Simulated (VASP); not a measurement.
# CoO (Fm-3m) in VASP: settings compared

The runs below take CoO through single point, with PBE, r2SCAN, PBE+U.

All numbers are computed with VASP 6.6.1; they aren't measurements. Logs are shortened: lines on timing, memory, paths and dates and some standing lists are left out, and cuts for length are marked.

## Step 1: The cell of the first run

The structure is cubic, space group Fm-3m (No. 225). Conventional cell: a = 4.263 Å, b = 4.263 Å, c = 4.263 Å, α = 90.00°, β = 90.00°, γ = 90.00°. Within 2.8 Å of Co (site symmetry m-3m) lie 6 O at 2.13 Å. Within 2.8 Å of O (site symmetry m-3m) lie 6 Co at 2.13 Å.

## Step 2: Single point, PBE

INCAR

```
SYSTEM = CoO
PREC = Accurate
ENCUT = 520
EDIFF = 1E-7
ISMEAR = -1
SIGMA = 0.05
LREAL = .FALSE.
LASPH = .TRUE.
NELM = 60
ALGO = Normal
ISIF = 2
LWAVE = .FALSE.
LCHARG = .FALSE.
GGA = PE
NBANDS = 23
```

KPOINTS

```
Automatic mesh
0
G
  5 10 10
  0 0 0
```

POSCAR

```
CoO
1.0
    0.0000000000      4.2630000000      4.2630000000
    2.1315000000      0.0000000000      2.1315000000
    2.1315000000      2.1315000000      0.0000000000
Co O
2 2
Direct
    0.0000000000      0.0000000000      0.0000000000
    0.5000000000      0.0000000000      0.0000000000
    0.2500000000      0.5000000000      0.5000000000
    0.7500000000      0.5000000000      0.5000000000
```

Potentials or basis: VASP PAW PBE potentials, release 64 (Co, O).

Started as:

```
$ cat potpaw_PBE.64/Co/POTCAR potpaw_PBE.64/O/POTCAR > POTCAR
$ mpirun -np 1 vasp_std > vasp.out
```

OUTCAR:

```text
SYSTEM = CoO
   PREC = Accurate
   ENCUT = 520
   EDIFF = 1E-7
   ISMEAR = -1
   LREAL = .FALSE.
   LASPH = .TRUE.
   NELM = 60
   ISIF = 2
   GGA = PE

 ion  position               nearest neighbor table
   1  0.000  0.000  0.000-   4 2.13   3 2.13   4 2.13   3 2.13   4 2.13   3 2.13   2 3.01   2 3.01
                             2 3.01   2 3.01   2 3.01   2 3.01
   2  0.500  0.000  0.000-   3 2.13   3 2.13   4 2.13   3 2.13   4 2.13   4 2.13   1 3.01   1 3.01
                             1 3.01   1 3.01   1 3.01   1 3.01
   3  0.250  0.500  0.500-   1 2.13   1 2.13   2 2.13   1 2.13   2 2.13   2 2.13
   4  0.750  0.500  0.500-   2 2.13   1 2.13   2 2.13   1 2.13   2 2.13   1 2.13

  LATTYP: Found a trigonal (rhomboedric) cell.
 ALAT       =     5.2210873867
 COS(alpha) =     0.8333333333

  Lattice vectors:

 A1 = (   2.1315000000,  -2.1315000000,  -4.2630000000)
 A2 = (   4.2630000000,  -2.1315000000,  -2.1315000000)
 A3 = (   2.1315000000,  -4.2630000000,  -2.1315000000)

Analysis of symmetry for initial positions (statically):
=====================================================================
 Subroutine PRICEL returns following result:

  LATTYP: Found a face centered cubic cell.
 ALAT       =     4.2630000000

  Lattice vectors:

 A1 = (   0.0000000000,   2.1315000000,   2.1315000000)
 A2 = (   2.1315000000,   0.0000000000,   2.1315000000)
 A3 = (   2.1315000000,   2.1315000000,   0.0000000000)

   2 primitive cells build up your supercell.

 Routine SETGRP: Setting up the symmetry group for a
 trigonal (rhombohedral) supercell.

 Subroutine GETGRP returns: Found 12 space group operations
 (whereof 12 operations were pure point group operations)
 out of a pool of 12 trial point group operations.

The static configuration has the point symmetry D_3d.

Analysis of symmetry for dynamics (positions and initial velocities):
=====================================================================
 Subroutine PRICEL returns following result:

  LATTYP: Found a face centered cubic cell.
 ALAT       =     4.2630000000

  Lattice vectors:

 A1 = (   0.0000000000,   2.1315000000,   2.1315000000)
 A2 = (   2.1315000000,   0.0000000000,   2.1315000000)
 A3 = (   2.1315000000,   2.1315000000,   0.0000000000)

   2 primitive cells build up your supercell.

 Routine SETGRP: Setting up the symmetry group for a
 trigonal (rhombohedral) supercell.

 Subroutine GETGRP returns: Found 12 space group operations
 (whereof 12 operations were pure point group operations)
 out of a pool of 12 trial point group operations.

The dynamic configuration has the point symmetry D_3d.

 Subroutine INISYM returns: Found 12 space group operations
 (whereof 12 operations are pure point group operations),
 and found     2 'primitive' translations

----------------------------------------------------------------------------------------

                                     Primitive cell

  volume of cell :      19.3681

  direct lattice vectors                    reciprocal lattice vectors
     0.000000000  2.131500000  2.131500000    -0.234576589  0.234576589  0.234576589
     2.131500000  0.000000000  2.131500000     0.234576589 -0.234576589  0.234576589
     2.131500000  2.131500000  0.000000000     0.234576589  0.234576589 -0.234576589

  length of vectors
     3.014396208  3.014396208  3.014396208     0.406298571  0.406298571  0.406298571

  position of ions in fractional coordinates (direct lattice)
     0.000000000  0.000000000  0.000000000
     0.500000000  0.500000000  0.500000000

  ion indices of the primitive-cell ions
   primitive index   ion index
                 1           1
                 2           3

----------------------------------------------------------------------------------------

 KPOINTS: Automatic mesh

Automatic generation of k-mesh.
 Grid dimensions read from file:
 generate k-points for:    5   10   10

 Generating k-lattice:

  Cartesian coordinates                     Fractional coordinates (reciprocal lattice)
    -0.023457659  0.023457659  0.023457659     0.200000000  0.000000000  0.000000000
     0.023457659 -0.023457659  0.023457659     0.000000000  0.100000000  0.000000000
     0.023457659  0.023457659 -0.023457659     0.000000000  0.000000000  0.100000000

  Length of vectors
     0.040629857  0.040629857  0.040629857

  Shift w.r.t. Gamma in fractional coordinates (k-lattice)
     0.000000000  0.000000000  0.000000000

 -----------------------------------------------------------------------------
|                                                                             |
|           W    W    AA    RRRRR   N    N  II  N    N   GGGG   !!!           |
|           W    W   A  A   R    R  NN   N  II  NN   N  G    G  !!!           |
|           W    W  A    A  R    R  N N  N  II  N N  N  G       !!!           |
|           W WW W  AAAAAA  RRRRR   N  N N  II  N  N N  G  GGG   !            |
|           WW  WW  A    A  R   R   N   NN  II  N   NN  G    G                |
|           W    W  A    A  R    R  N    N  II  N    N   GGGG   !!!           |
|                                                                             |
|     Your reciprocal lattice and k-lattice belong to different lattice       |
|     classes:                                                                |
|                                                                             |
|        The reciprocal lattice is rhombohedral (trigonal),                   |
|        whereas your k-lattice is body-centered cubic.                       |
|                                                                             |
|     Results are often still useful ...                                      |
|                                                                             |
 -----------------------------------------------------------------------------

 Subroutine IBZKPT returns following result:
 ===========================================

 Found     58 irreducible k-points:

 Following reciprocal coordinates:
            Coordinates               Weight
  0.000000  0.000000  0.000000      1.000000
  0.200000  0.000000  0.000000      2.000000
  0.400000  0.000000  0.000000      2.000000
  0.000000  0.100000  0.000000      6.000000
  0.200000  0.100000  0.000000      6.000000
  0.400000  0.100000  0.000000      6.000000
[... 16 lines left out ...]
 -0.200000  0.400000  0.000000      6.000000
  0.000000  0.500000  0.000000      3.000000
 [... further k-points ...]
   k-points           NKPTS =     58   k-points in BZ     NKDIM =     58   number of bands    NBANDS=     23
   number of dos      NEDOS =    301   number of ions     NIONS =      4
   total plane-waves  NPLWV =  27648
   dimension x,y,z NGX =    48 NGY =   24 NGZ =   24
   dimension x,y,z NGXF=    96 NGYF=   48 NGZF=   48
   ions per type =               2   2
   NGX,Y,Z   is equivalent  to a cutoff of  13.24, 13.24, 13.24 a.u.
   NGXF,Y,Z  is equivalent  to a cutoff of  26.47, 26.47, 26.47 a.u.
 SYSTEM =  CoO
   PREC   = accura    normal or accurate (medium, high low for compatibility)
   ISTART =      0    job   : 0-new  1-cont  2-samecut
   ICHARG =      2    charge: 1-file 2-atom 10-const
   ISPIN  =      1    spin polarized calculation?
   LNONCOLLINEAR =      F non collinear calculations
   LSORBIT =      F    spin-orbit coupling
   LASPH  =      T    aspherical Exc in radial PAW
   ENCUT  =  520.0 eV  38.22 Ry    6.18 a.u.  11.21  5.60  5.60*2*pi/ulx,y,z
   NELM   =     60;   NELMIN=  2; NELMDL= -5     # of ELM steps
   EDIFF  = 0.1E-06   stopping-criterion for ELM
   LREAL  =      F    real-space projection
   EDIFFG = 0.1E-05   stopping-criterion for IOM
   NSW    =      0    number of steps for IOM
   IBRION =     -1    ionic relax: 0-MD 1-quasi-New 2-CG
   NFREE  =      0    steps in history (QN), initial steepest desc. (CG)
   ISIF   =      2    stress and relaxation
   ISYM   =      2    0-nonsym 1-usesym 2-fastsym
   POTIM  = 0.5000    time-step for ionic-motion
   TEBEG  =    0.0;   TEEND  =   0.0 temperature during run
   PSTRESS=    0.0 pullay stress
   NELECT =      30.0000    total number of electrons
   NUPDOWN=      -1.0000    fix difference up-down
   EMIN   =  10.00;   EMAX   =-10.00  energy-range for DOS
   EFERMI =   0.00;   METHOD = LEGACY
   ISMEAR =    -1;   SIGMA  =   0.05  broadening in eV -4-tet -1-fermi 0-gaus
   EFERMI_NEDOS =   21; number of points for ismear=-14 and -15
   IALGO  =     38    algorithm
   IMIX   =      4    mixing-type and parameters
     AMIX     =   0.40;   BMIX     =  1.00
     AMIX_MAG =   1.60;   BMIX_MAG =  1.00
  volume/ion in A,a.u.               =       9.68        65.35
  Fermi-wavevector in a.u.,A,eV,Ry     =   1.503407  2.841027 30.752334  2.260233
  Thomas-Fermi vector in A             =   2.614521
   LORBIT       =      0    0 simple, 1 ext, 2 COOP (PROOUT), +10 PAW based schemes
   GGA     = PE    functional components
[... 5 lines left out ...]
 non-spin polarized calculation
  energy-cutoff  :      520.00
  volume of cell :       38.74
 maximum number of plane-waves:      1075
 NGX is ok and might be reduce to    48
   NGX = 23   NGY = 11   NGZ = 11

 number of electron      30.0000016 magnetization

 Free energy of the ion-electron system (eV)
  ---------------------------------------------------
  ext. energy  EPLUGINS =         0.00000000
  ---------------------------------------------------
  free energy    TOTEN  =       -25.16662906 eV

  energy without entropy =      -25.10757300  energy(sigma->0) =      -25.13710103

 E-fermi :   7.6898     XC(G=0): -12.4062

 val. band max:        7.6871025458   @ k =  -0.2000   0.4000   0.0000
 cond. band min:       7.7001697367   @ k =  -0.4000  -0.4000   0.3000
 fundamental gap:      0.0130671909
 Fermi energy:         7.6897641441

 k-point     1 :       0.0000    0.0000    0.0000
  band No.  band energies     occupation
      1     -12.6110      2.00000
      2     -11.4460      2.00000
      3      -0.2043      2.00000
      4       2.3758      2.00000
      5       2.3758      2.00000
      6       4.3821      2.00000
[... 15 lines left out ...]
     22      21.6209      0.00000
     23      21.6209      0.00000

 k-point     2 :       0.2000    0.0000    0.0000
  band No.  band energies     occupation
      1     -12.5133      2.00000
      2     -11.5737      2.00000
      3       0.1282      2.00000
      4       2.5015      2.00000
      5       2.5015      2.00000
      6       3.6679      2.00000
[... 564 lines left out ...]
 k-point    24 :       0.0000    0.5000    0.0000
  band No.  band energies     occupation
      1     -11.4460      2.00000
      2     -11.4109      2.00000
      3      -0.2043      2.00000
      4       0.9172      2.00000
      5       2.3758      2.00000
      6       2.3758      2.00000
[... 15 lines left out ...]
     22      17.5915      0.00000
     23      20.0510      0.00000

 [... further k-points ...]
[... 5 lines left out ...]
  --------------------------------------------------------------------------------------
  -------------------------------------------------------------------------------------
  Total       -4.7098681     -4.7098681     -4.7098681     -0.0000013      0.0000013     -0.0000013
  in kB     -194.8064467   -194.8064467   -194.8064467     -0.0000550      0.0000550     -0.0000550
  external PRESSURE =    -194.8064467 kB  Pullay stress =       0.0000000 kB

 VOLUME and BASIS-vectors are now :
 -----------------------------------------------------------------------------
  energy-cutoff  :      520.00
  volume of cell :       38.74
      direct lattice vectors                 reciprocal lattice vectors
     0.000000000  4.263000000  4.263000000    -0.117288295  0.117288295  0.117288295
     2.131500000  0.000000000  2.131500000     0.234576589 -0.234576589  0.234576589
     2.131500000  2.131500000  0.000000000     0.234576589  0.234576589 -0.234576589

 POSITION                                       TOTAL-FORCE (eV/Angst)
 -----------------------------------------------------------------------------------
      0.00000      0.00000      0.00000         0.000000      0.000000      0.000000
      0.00000      2.13150      2.13150        -0.000000     -0.000000     -0.000000
      2.13150      2.13150      2.13150        -0.000000     -0.000000     -0.000000
      2.13150      4.26300      4.26300         0.000000     -0.000000     -0.000000
 -----------------------------------------------------------------------------------
    total drift:                                0.000000      0.000000      0.000000

  FREE ENERGIE OF THE ION-ELECTRON SYSTEM (eV)
  ---------------------------------------------------
  free  energy   TOTEN  =       -25.1666290624 eV

  energy  without entropy=      -25.1075729981  energy(sigma->0) =      -25.13710103
```

It took 81 s on 1 thread of Intel Xeon 8259CL, shared host; peak memory 0.2 GiB.

What came out:

- Free energy: -25.1666 eV
- Pressure: -19.5 GPa
- Band gap on the k mesh: zero (bands 15 and 16 overlap by 0.55 eV)

Levels at points of the mesh, in eV from the Fermi level:
```csv
k point,band 11,band 12,band 13,band 14,band 15,band 16,band 17,band 18,band 19,band 20
"(0.00, 0.00, 0.00)",-1.36,-0.99,-0.99,-0.49,-0.49,-0.20,1.31,1.56,1.56,5.37
"(0.00, 0.50, 0.00)",-0.49,-0.49,-0.20,-0.20,-0.20,-0.15,1.56,1.56,5.37,6.53
```

Caveat: the cell stands under tension; the run has no spin polarisation; semilocal functionals often make such compounds metallic where correlation or magnetic order opens a gap, which also shifts bond lengths. With open d or f shells a metallic result of PBE can be an artefact of self-interaction; +U or a hybrid may open a gap.

## Step 3: Single point, r2SCAN

POSCAR is that of step 2.

INCAR.step1

```
SYSTEM = CoO
  PREC = Accurate
  ENCUT = 520
  ISMEAR = -1
  SIGMA = 0.05
  LREAL = .False.
  LASPH = .True.
  NELM = 80
  NBANDS = 23
  GGA = PE
  ALGO = Normal
  EDIFF = 1E-4
  LWAVE = .True.
  LCHARG = .False.
```

INCAR.step2

```
SYSTEM = CoO
  PREC = Accurate
  ENCUT = 520
  EDIFF = 1E-6
  ISMEAR = -1
  SIGMA = 0.05
  LREAL = .False.
  LASPH = .True.
  NELM = 80
  ALGO = Normal
  ISIF = 2
  LWAVE = .False.
  LCHARG = .False.
  METAGGA = R2SCAN
  LMIXTAU = .True.
  NBANDS = 23
  ISTART = 1
```

KPOINTS

```
regular mesh
0
Gamma
  5 10 10
  0 0 0
```

Potentials or basis: VASP PAW PBE potentials, release 64 (Co, O).

Started as:

```
$ cat potpaw_PBE.64/Co/POTCAR potpaw_PBE.64/O/POTCAR > POTCAR
$ cp INCAR.step1 INCAR
$ mpirun -np 1 vasp_std > vasp.out
$ cp INCAR.step2 INCAR
$ mpirun -np 1 vasp_std > vasp.out
```

It took 3.9 min on 1 thread of Intel Xeon 8259CL, shared host; peak memory 0.2 GiB.

Results (log left out):

```yaml
Free_energy: -40.3049 eV
Pressure: -25.5 GPa
Band_gap_on_the_k_mesh: zero (bands 15 and 16 overlap by 1.09 eV)
```

Levels at points of the mesh, in eV from the Fermi level:
```
           k point  band 12  band 13  band 14  band 15  band 16  band 17  band 18  band 19
(0.00, 0.00, 0.00)    -1.18    -1.18    -0.94    -0.94    -0.88     1.49     1.60     1.60
(0.00, 0.50, 0.00)    -0.95    -0.95    -0.88    -0.52    -0.08     1.60     1.60     5.64
```

Caveat: the cell stands under tension; the PAW data sets were made with another functional, which shifts forces and pressure a little; the run has no spin polarisation; semilocal functionals often make such compounds metallic where correlation or magnetic order opens a gap, which also shifts bond lengths. Spin polarisation is off, so any magnetic state and its effect on volume and gap are missing.

## Step 4: Single point, PBE+U

INCAR

```
SYSTEM = CoO
ALGO = Normal
EDIFF = 1E-6
ENCUT = 520
GGA = PE
ISIF = 2
ISMEAR = -1
LASPH = .TRUE.
LCHARG = .FALSE.
LDAU = .TRUE.
LDAUJ = 0 0
LDAUL = 2 -1
LDAUPRINT = 1
LDAUTYPE = 2
LDAUU = 3.3 0
LMAXMIX = 4
LREAL = .FALSE.
LWAVE = .FALSE.
NBANDS = 23
NELM = 150
PREC = Accurate
SIGMA = 0.05
```

KPOINTS

```
k-points
0
G
  5 10 10
  0 0 0
```

POSCAR is that of step 3.

Started as:

```
$ cat potpaw_PBE.64/Co/POTCAR potpaw_PBE.64/O/POTCAR > POTCAR
$ mpirun -np 1 vasp_std > vasp.out
```

Wall time 77 s (1 thread of Intel Xeon 8259CL, shared host); peak memory 0.2 GiB.

The run converged. Its results:

```yaml
Free_energy: -20.9550 eV
Pressure: -19.7 GPa
Band_gap_on_the_k_mesh: zero (bands 15 and 16 overlap by 1.13 eV)
```

Levels at points of the mesh, in eV from the Fermi level:
| k point | band 12 | band 13 | band 14 | band 15 | band 16 | band 17 | band 18 | band 19 |
| --- | --- | --- | --- | --- | --- | --- | --- | --- |
| (0.00, 0.00, 0.00) | -2.06 | -2.06 | -1.68 | -0.90 | -0.90 | 1.17 | 1.58 | 1.58 |
| (0.00, 0.50, 0.00) | -1.91 | -1.91 | -1.68 | -0.48 | -0.06 | 1.58 | 1.58 | 5.21 |

Eigenvalues of the final occupation matrices:
| site | spin | trace | eigenvalues |
| --- | --- | --- | --- |
| site 1 d | 1 | 3.68 | 0.40 0.40 0.96 0.96 0.96 |
| site 1 d | 2 | 3.68 | 0.40 0.40 0.96 0.96 0.96 |
| site 2 d | 1 | 3.68 | 0.40 0.40 0.96 0.96 0.96 |
| site 2 d | 2 | 3.68 | 0.40 0.40 0.96 0.96 0.96 |

Caveat: the cell stands under tension; the run has no spin polarisation; U without spin polarisation on a metal has little footing.

[end of part 1 of 2]

The gap in the log of VASP goes by the Fermi energy; the results here count the filled bands.